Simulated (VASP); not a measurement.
Li2YAl3:

```
CELL_PARAMETERS angstrom
4.74547 0.00000 0.00000
-2.37274 4.10970 0.00000
0.00000 0.00000 5.83123
ATOMIC_POSITIONS crystal
Li 0.33333 0.66667 0.00000
Li 0.66667 0.33333 0.00000
Y 0.00000 0.00000 0.50000
Al 0.33333 0.66667 0.50000
Al 0.66667 0.33333 0.50000
Al 0.00000 0.00000 0.00000
```

The cell was generated, and may not be a known phase.

* Program: VASP 6.6.1
* Task: relaxation of cell and atoms
* Functional: PBE
* Potentials or basis: VASP PAW PBE potentials, release 64 (Li_sv, Y_sv, Al)
* Cutoff: 600 eV
* k mesh: 6 × 6 × 4
* Occupations: gaussian, width 0.1 eV
* Spin: no spin polarisation

At the start: pressure 7.6 GPa; volume 18.95 Å³/atom.

**Question.** How do energy, volume and symmetry change on relaxing?

**Answer.** Over 3 steps the energy falls by 100.0 meV/atom and the volume is 21.58 Å³/atom (+13.9 %); space group P6/mmm (No. 191, to 0.1 Å) before and after.

Step by step:
| step | energy change (eV) | largest force (eV/Å) | pressure (GPa) | volume (Å³) |
| --- | --- | --- | --- | --- |
| 1 | 0.0000 | 0.0000 | 7.60 | 113.72 |
| 2 | -0.5993 | 0.0000 | 0.25 | 128.91 |
| 3 | -0.5999 | 0.0000 | 0.07 | 129.51 |

Final structure:
```
Li Y Al
1.0
     5.09319    0.00000    0.00000
    -2.54660    4.41084    0.00000
     0.00000    0.00000    5.76488
Li Y Al
2 1 3
Direct
  0.33333 0.66667 0.00000
  0.66667 0.33333 0.00000
  0.00000 0.00000 0.50000
  0.33333 0.66667 0.50000
  0.66667 0.33333 0.50000
  0.00000 0.00000 0.00000
```

Caveat: the cutoff is under 1.25 times the usual one of these potentials, so pressure, stress and relaxed cells hold a basis-set (Pulay) error.

Run time: the PBE cell relaxation behind this (6 atoms in its input) needed 62 s on one MPI rank of Intel Xeon 6975P-C (Granite Rapids). The command was `mpirun -np 1 vasp_std > vasp.out`. The host was shared, so the time is rough.
